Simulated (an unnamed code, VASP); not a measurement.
# Two plane-wave programs on TlZnCl3

File POSCAR:

```
TlZnCl3
1.0
    5.0032458503      0.0000000000      0.0000000000
    0.0000000000      5.0032458503      0.0000000000
    0.0000000000      0.0000000000      5.0032458503
Tl Zn Cl
1 1 3
Direct
    0.0000000000      0.0000000000      0.0000000000
    0.5000000000      0.5000000000      0.5000000000
    0.5000000000      0.5000000000      0.0000000000
    0.5000000000      0.0000000000      0.5000000000
    0.0000000000      0.5000000000      0.5000000000
```

File INCAR.step1:

```
PREC     = Accurate       # precision mode
ENCUT    = 520            # plane-wave cutoff, eV
ISMEAR   = 0              # smearing method
SIGMA    = 0.01           # smearing width, eV
LREAL    = F              # projectors in reciprocal space
LASPH    = T              # aspherical terms in the spheres
NELM     = 100            # most SCF steps
NBANDS   = 31             # bands
GGA      = PE             # functional
ALGO     = Normal         # electronic algorithm
EDIFF    = 1E-4           # SCF threshold, eV
LWAVE    = T              # write WAVECAR
LCHARG   = F              # write CHGCAR
```

INCAR.step2

```
PREC     = Accurate       # precision mode
ENCUT    = 520            # plane-wave cutoff, eV
EDIFF    = 1E-7           # SCF threshold, eV
ISMEAR   = 0              # smearing method
SIGMA    = 0.01           # smearing width, eV
LREAL    = F              # projectors in reciprocal space
LASPH    = T              # aspherical terms in the spheres
NELM     = 100            # most SCF steps
ALGO     = Normal         # electronic algorithm
ISIF     = 2              # what is computed and relaxed
LWAVE    = F              # write WAVECAR
LCHARG   = F              # write CHGCAR
METAGGA  = R2SCAN         # meta-GGA
LMIXTAU  = T            
NBANDS   = 31             # bands
ISTART   = 1
```

File KPOINTS:

```
Automatic mesh
0
Gamma
  4 4 4
```

Input for the unnamed code:

```yaml
crystal:
  lattice:
    - [5.0032458503, 0.0, 0.0]
    - [0.0, 5.0032458503, 0.0]
    - [0.0, 0.0, 5.0032458503]
  atoms:
    - { symbol: Tl, position: [0.0, 0.0, 0.0] }
    - { symbol: Zn, position: [0.5, 0.5, 0.5] }
    - { symbol: Cl, position: [0.5, 0.5, 0.0] }
    - { symbol: Cl, position: [0.5, 0.0, 0.5] }
    - { symbol: Cl, position: [0.0, 0.5, 0.5] }
kpoints:
  mp_grid: { grid: [4, 4, 4] }
hamiltonian:
  xc: r2scan
scf:
  occupations: { method: fixed }
  n_extra_bands: 5
output:
  forces: true
  stress: true
  eigenvalues: true
```

Alike in both runs: task single point; functional r2SCAN; k mesh 4 × 4 × 4; no spin polarisation.

|  | VASP | unnamed code |
| --- | --- | --- |
| version | VASP 6.6.1 | unnamed code |
| potentials or method | VASP PAW PBE potentials, release 64 (Tl_d, Zn, Cl) | plane waves, PAW |
| plane-wave cutoff (eV) | 520 | 500 |
| occupations | gaussian, width 0.01 eV | fixed |
| valence electrons in the cell | 46 | 46 |

|  | VASP | unnamed code | unnamed code less VASP |
| --- | --- | --- | --- |
| gap on the k mesh at the Fermi level (eV) | 2.07 | 2.07 | -0.002 |
| pressure (GPa) | -2.2 | -2.2 | -0.01 |

VASP's potentials were made for PBE, not for r2SCAN.

Spin-orbit coupling is off throughout.

Time and hardware:

|  | unnamed code | VASP |
| --- | --- | --- |
| wall time | 3.5 s | not given |
| run on | 2 threads | 1 core |
| processor | Arm Neoverse V2 | Intel Xeon 6975P-C (Granite Rapids) |
| launch command | `dft run input.yaml --threads 2 --pin off --max-ram 3686MiB --backend cpu --events-out ev --progress --plain --runs-dir out` | `mpirun -np 1 vasp_std > vasp.out` |

Each run was timed once on a host shared with other jobs, which can slow it. A run may also have computed things that aren't shown. The unnamed code was a development build. These times show the scale of the cost.
